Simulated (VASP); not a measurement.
Here is a VASP 6.6.1 calculation.

The input INCAR:

```
ALGO = Normal
EDIFF = 1E-6
ENCUT = 500
GGA = RE
GGA_COMPAT = F
ISIF = 2
ISMEAR = -1
LASPH = T
LCHARG = F
LREAL = F
LWAVE = F
NBANDS = 19
NELM = 120
PREC = Accurate
SIGMA = 0.1
```

File KPOINTS:

```
k-points
0
Gamma
  12 12 12
```

File POSCAR:

```
Cr
1.0
    0.0000000000      2.5696380157      2.5696380157
    2.5696380157      0.0000000000      2.5696380157
    2.5696380157      2.5696380157      0.0000000000
Cr
2
Direct
    0.1250000000      0.1250000000      0.1250000000
    0.8750000000      0.8750000000      0.8750000000
```

Potentials or basis: VASP PAW PBE potentials, release 64 (Cr_pv).

The run is started by

```bash
$ cat potpaw_PBE.64/Cr_pv/POTCAR > POTCAR
$ mpirun -np 1 vasp_std > vasp.out
```

Q: What does it give for the pressure?

A: 0.0 GPa.

Q: Estimate the band gap on the k mesh.

A: Zero (bands 12 and 13 overlap by 0.48 eV).

Caveat: the PAW data sets were made with another functional, which shifts forces and pressure a little; the run has no spin polarisation. Spin polarisation is off, so any magnetic state and its effect on volume and gap are missing.

Cost: the revPBE single point behind this (2 atoms in its input) took 85 s on one MPI rank of Intel Xeon 8481C. The host was shared, so the time is rough.
